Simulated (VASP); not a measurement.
The system is In8Sb5As3.

```
In As Sb
1.0
    12.71128    0.00000    0.00000
     0.00000   12.71128    0.00000
     0.00000    0.00000   12.71128
In As Sb
32 12 20
Cartesian
  0.0088 0.0246 0.0213
  0.0086 0.0019 6.3435
  12.6974 6.3592 0.0068
  12.6985 6.3709 6.3807
  6.3569 12.6926 0.0108
  6.3200 12.6957 6.3631
  6.3637 6.3709 0.0158
  6.3389 6.3423 6.3565
  3.2057 3.1849 0.0271
  3.1666 3.1861 6.3695
  3.1893 9.5383 12.7065
  3.1772 9.5169 6.3233
  9.5665 3.1559 0.0162
  9.5312 3.1795 6.3531
  9.5527 9.5443 12.7056
  9.5497 9.5083 6.3487
  3.2208 0.0078 3.1694
  3.2076 0.0110 9.5455
  3.1734 6.3740 3.1636
  3.1737 6.3448 9.5138
  9.5369 0.0115 3.1864
  9.5200 0.0123 9.5175
  9.5189 6.3429 3.1840
  9.5399 6.3467 9.5232
  12.7085 3.1946 3.1671
  12.6796 3.1719 9.5407
  0.0286 9.5384 3.1495
  12.7005 9.5125 9.5444
  6.3939 3.1943 3.1775
  6.3424 3.1865 9.5261
  6.3201 9.5304 3.1693
  6.3455 9.5292 9.5525
  1.5525 1.6141 1.5960
  7.9068 1.5805 1.5324
  7.9514 7.9552 7.9156
  11.1215 4.7527 1.5782
  4.7672 7.9181 11.1165
  11.1225 1.6305 4.7671
  11.1148 1.6012 11.1255
  1.6111 4.7493 4.7824
  1.5649 4.7849 11.0854
  7.9468 4.7651 4.7976
  7.9657 11.1486 4.7374
  7.9370 11.1366 11.1232
  1.5746 1.5554 7.9416
  1.5749 7.9469 1.6014
  1.5824 7.9526 7.9157
  7.9535 1.6105 7.9544
  7.9273 7.9113 1.5888
  4.7738 4.7696 1.5596
  4.8001 4.7571 7.9440
  4.7753 11.1165 1.5428
  4.7478 11.1200 7.9437
  11.1720 4.7628 7.9400
  11.1440 11.0965 1.6131
  11.1447 11.1047 7.9611
  4.7676 1.6089 4.7752
  4.7490 1.6037 11.0926
  4.7442 7.8948 4.7894
  11.1292 7.9768 4.7262
  11.0954 7.9090 11.0595
  1.5984 11.1458 4.7555
  1.6051 11.1020 11.1101
  7.9999 4.7618 11.1171
```

```yaml
Program: VASP 6.6.1
Task: relaxation of volume and atoms at fixed shape
Functional: PBEsol
Potentials_or_basis: VASP PAW PBE potentials, release 64 (In_d, As, Sb)
Cutoff: 500 eV
k_mesh: 1 × 1 × 1, shifted
Occupations: fermi-dirac, width 0.05 eV
Spin: no spin polarisation
```

At the start: pressure 0.5 GPa; volume 32.09 Å³/atom.

Question: How do energy, volume and symmetry change on relaxing?

Answer: Over 16 steps the energy falls by 35.9 meV/atom and the volume is 32.14 Å³/atom (+0.2 %); space group P1 (No. 1, to 0.1 Å) before and after.

Step by step:
```tsv
step	energy change (eV)	largest force (eV/Å)	pressure (GPa)	volume (Å³)
1	0.0000	1.4237	0.49	2053.85
2	-1.1992	0.7551	-0.37	2083.18
3	-1.5925	0.4189	-1.03	2110.65
4	-2.0203	0.4198	0.28	2047.09
5	-2.0219	0.4294	0.37	2042.86
6	-2.1932	0.2751	0.18	2049.51
7	-2.2422	0.1882	0.02	2055.40
8	-2.2775	0.0792	-0.05	2057.72
9	-2.2821	0.0806	-0.08	2058.85
10	-2.2878	0.0605	0.08	2051.86
11	-2.2878	0.0587	0.10	2051.05
12	-2.2926	0.0438	0.06	2052.82
13	-2.2951	0.0472	0.01	2054.96
14	-2.2951	0.0495	0.01	2055.29
15	-2.2970	0.0301	-0.02	2056.20
16	-2.2976	0.0210	-0.03	2056.99
```

Final structure:
```yaml
crystal:
  lattice:
    - [12.71776, 0.00000, 0.00000]
    - [0.00000, 12.71776, 0.00000]
    - [0.00000, 0.00000, 12.71776]
  atoms:
    - { symbol: In, position: [0.99982, 0.01258, 0.00238] }
    - { symbol: In, position: [0.98951, 0.00890, 0.49259] }
    - { symbol: In, position: [0.99600, 0.48626, 0.00118] }
    - { symbol: In, position: [0.00519, 0.49349, 0.49414] }
    - { symbol: In, position: [0.51318, 0.00156, 0.00072] }
    - { symbol: In, position: [0.50574, 0.99440, 0.49428] }
    - { symbol: In, position: [0.49448, 0.50497, 0.99516] }
    - { symbol: In, position: [0.51297, 0.49872, 0.49962] }
    - { symbol: In, position: [0.23837, 0.25043, 0.00208] }
    - { symbol: In, position: [0.24475, 0.25620, 0.49427] }
    - { symbol: In, position: [0.25778, 0.74358, 0.99428] }
    - { symbol: In, position: [0.25106, 0.75000, 0.49992] }
    - { symbol: In, position: [0.75633, 0.24453, 0.00754] }
    - { symbol: In, position: [0.75225, 0.24940, 0.48851] }
    - { symbol: In, position: [0.74548, 0.75597, 0.99548] }
    - { symbol: In, position: [0.73859, 0.75044, 0.49974] }
    - { symbol: In, position: [0.24495, 0.00981, 0.23935] }
    - { symbol: In, position: [0.25198, 0.00018, 0.74828] }
    - { symbol: In, position: [0.24551, 0.49208, 0.25563] }
    - { symbol: In, position: [0.24968, 0.49809, 0.76236] }
    - { symbol: In, position: [0.74526, 0.00609, 0.25562] }
    - { symbol: In, position: [0.75100, 0.00156, 0.76217] }
    - { symbol: In, position: [0.75165, 0.48673, 0.24666] }
    - { symbol: In, position: [0.74457, 0.50495, 0.74071] }
    - { symbol: In, position: [0.99821, 0.24957, 0.24945] }
    - { symbol: In, position: [0.99721, 0.25030, 0.76249] }
    - { symbol: In, position: [0.99814, 0.75012, 0.24696] }
    - { symbol: In, position: [0.99853, 0.74988, 0.74992] }
    - { symbol: In, position: [0.51291, 0.25052, 0.24720] }
    - { symbol: In, position: [0.50057, 0.24922, 0.74990] }
    - { symbol: In, position: [0.50629, 0.75614, 0.25533] }
    - { symbol: In, position: [0.50612, 0.74433, 0.75530] }
    - { symbol: As, position: [0.11919, 0.13144, 0.12502] }
    - { symbol: As, position: [0.63051, 0.12502, 0.12634] }
    - { symbol: As, position: [0.62312, 0.62682, 0.62387] }
    - { symbol: As, position: [0.87622, 0.36768, 0.12661] }
    - { symbol: As, position: [0.37719, 0.62391, 0.87213] }
    - { symbol: As, position: [0.87236, 0.12900, 0.36816] }
    - { symbol: As, position: [0.87434, 0.12671, 0.88058] }
    - { symbol: As, position: [0.12097, 0.37057, 0.37099] }
    - { symbol: As, position: [0.12226, 0.37293, 0.87861] }
    - { symbol: As, position: [0.62922, 0.37289, 0.37264] }
    - { symbol: As, position: [0.62761, 0.87709, 0.37417] }
    - { symbol: As, position: [0.62518, 0.87549, 0.87469] }
    - { symbol: Sb, position: [0.12071, 0.12813, 0.62511] }
    - { symbol: Sb, position: [0.12474, 0.61939, 0.12210] }
    - { symbol: Sb, position: [0.12625, 0.62115, 0.62655] }
    - { symbol: Sb, position: [0.62901, 0.12383, 0.62295] }
    - { symbol: Sb, position: [0.62596, 0.62411, 0.12534] }
    - { symbol: Sb, position: [0.37494, 0.37248, 0.12426] }
    - { symbol: Sb, position: [0.37546, 0.37804, 0.62474] }
    - { symbol: Sb, position: [0.37842, 0.87715, 0.12295] }
    - { symbol: Sb, position: [0.38092, 0.87190, 0.62632] }
    - { symbol: Sb, position: [0.87521, 0.37237, 0.62340] }
    - { symbol: Sb, position: [0.87142, 0.88173, 0.12474] }
    - { symbol: Sb, position: [0.87014, 0.87708, 0.62426] }
    - { symbol: Sb, position: [0.37765, 0.12730, 0.37137] }
    - { symbol: Sb, position: [0.37471, 0.12564, 0.87976] }
    - { symbol: Sb, position: [0.37882, 0.62221, 0.37514] }
    - { symbol: Sb, position: [0.87097, 0.62208, 0.37404] }
    - { symbol: Sb, position: [0.87229, 0.62165, 0.87549] }
    - { symbol: Sb, position: [0.12388, 0.88027, 0.37221] }
    - { symbol: Sb, position: [0.12478, 0.87702, 0.87780] }
    - { symbol: Sb, position: [0.62870, 0.37482, 0.87713] }
```

Caveat: the PAW data sets were made with another functional, which shifts forces and pressure a little.

Time and hardware: the PBEsol cell relaxation behind this (64 atoms in its input) took 47 min on 4 MPI ranks of Intel Xeon 6975P-C (Granite Rapids). Launch command: `mpirun -np 4 vasp_std > vasp.out`. The host was shared with other jobs.
